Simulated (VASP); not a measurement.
A run of VASP 6.6.1:

INCAR

```
SYSTEM = CdTeH2
PREC     = Accurate       ! precision mode
ENCUT    = 400            ! plane-wave cutoff, eV
EDIFF    = 1E-6           ! SCF threshold, eV
ISMEAR   = 0              ! smearing method
SIGMA    = 0.05           ! smearing width, eV
LREAL    = .False.        ! projectors in reciprocal space
LASPH    = .True.         ! aspherical terms in the spheres
NELM     = 120            ! most SCF steps
ALGO     = Normal         ! electronic algorithm
ISIF     = 2              ! what is computed and relaxed
LWAVE    = .False.        ! write WAVECAR
LCHARG   = .False.        ! write CHGCAR
LDIPOL   = .True.       
IDIPOL   = 3            
DIPOL    = 0.5 0.5 0.293
GGA      = PE             ! functional
IVDW     = 12             ! dispersion correction
NBANDS   = 18             ! bands
GGA_COMPAT= .False.      
NELMDL   = -8
```

KPOINTS

```
Automatic mesh
0
Gamma
  6 6 1
  0 0 0
```

POSCAR

```
CdTeH2
1.0
    4.6795477151      0.0000000000      0.0000000000
   -2.3397738575      4.0526071995      0.0000000000
    0.0000000000      0.0000000000     18.5299487853
Cd Te H
1 1 2
Direct
    0.3333333333      0.6666666667      0.2444663414
    0.6666666667      0.3333333333      0.2158667596
   -0.0728543344      0.0728543344      0.3550980557
    0.0728543344     -0.0728543344      0.3550980557
```

Potentials or basis: VASP PAW PBE potentials, release 64 (Cd, Te, H).

Launch:

```console
$ cat potpaw_PBE.64/Cd/POTCAR potpaw_PBE.64/Te/POTCAR potpaw_PBE.64/H/POTCAR > POTCAR
$ mpirun -np 1 vasp_std > vasp.out
```

Hardware: 1 thread of Intel(R) Xeon(R) 6975P-C (Granite Rapids) (shared host).

Q: Estimate the wall time of this run.

A: It took 94 s on 1 thread of Intel(R) Xeon(R) 6975P-C (Granite Rapids), on a shared host, peak memory 0.38 GiB. Counts: scf iterations 23, k points 13.
